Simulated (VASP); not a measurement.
A run of VASP 6.6.1:

Contents of INCAR:

```
PREC     = Accurate       # precision mode
ENCUT    = 520            # plane-wave cutoff, eV
EDIFF    = 1E-6           # SCF threshold, eV
ISMEAR   = 0              # smearing method
SIGMA    = 0.1            # smearing width, eV
LREAL    = False          # projectors in reciprocal space
LASPH    = True           # aspherical terms in the spheres
NELM     = 60             # most SCF steps
ALGO     = Normal         # electronic algorithm
ISIF     = 2              # what is computed and relaxed
LWAVE    = False          # write WAVECAR
LCHARG   = False          # write CHGCAR
GGA      = PE             # functional
NBANDS   = 49             # bands
```

Contents of KPOINTS:

```
regular mesh
0
Gamma
  4 2 2
```

The input POSCAR:

```
LiGeBr3
1.0
   -0.7738575535     -0.0438992538      6.3916688408
    7.7700717076      0.1918125784     -1.0825698586
    0.1914905583      7.9538797383     -0.0625183195
Li Ge Br
2 2 6
Direct
    0.2482429706      0.1474598555      0.6104002203
    0.7819713343      0.3119626282     -0.1085598937
    0.0147448952      0.4988262507      0.5098183589
    0.0675006708     -0.0262704263      0.1022937043
    0.2738166685      0.9405768320      0.3687366400
   -0.0457094050      0.6248850323      0.7878867716
    0.3938814792      0.4779278252      0.5527913526
   -0.1436355018      0.1719415231      0.6232403580
    0.0137448779      0.2745172766      0.1454307595
    0.3954420103      0.0781732026     -0.0920382715
```

Potentials or basis: VASP PAW PBE potentials, release 64 (Li_sv, Ge_d, Br).

The run is started by

```bash
$ cat potpaw_PBE.64/Li_sv/POTCAR potpaw_PBE.64/Ge_d/POTCAR potpaw_PBE.64/Br/POTCAR > POTCAR
$ mpirun -np 1 vasp_std > vasp.out
```

Hardware: 1 thread of Intel(R) Xeon(R) Platinum 8488C (Sapphire Rapids), with other jobs on the host.

Problem. How long does it take, and how much memory?

Solution. Run time: 2.7 min on 1 thread of Intel(R) Xeon(R) Platinum 8488C (Sapphire Rapids), with other jobs on the host, peak memory 0.5 GiB. Counts: scf iterations 15, k points 12.
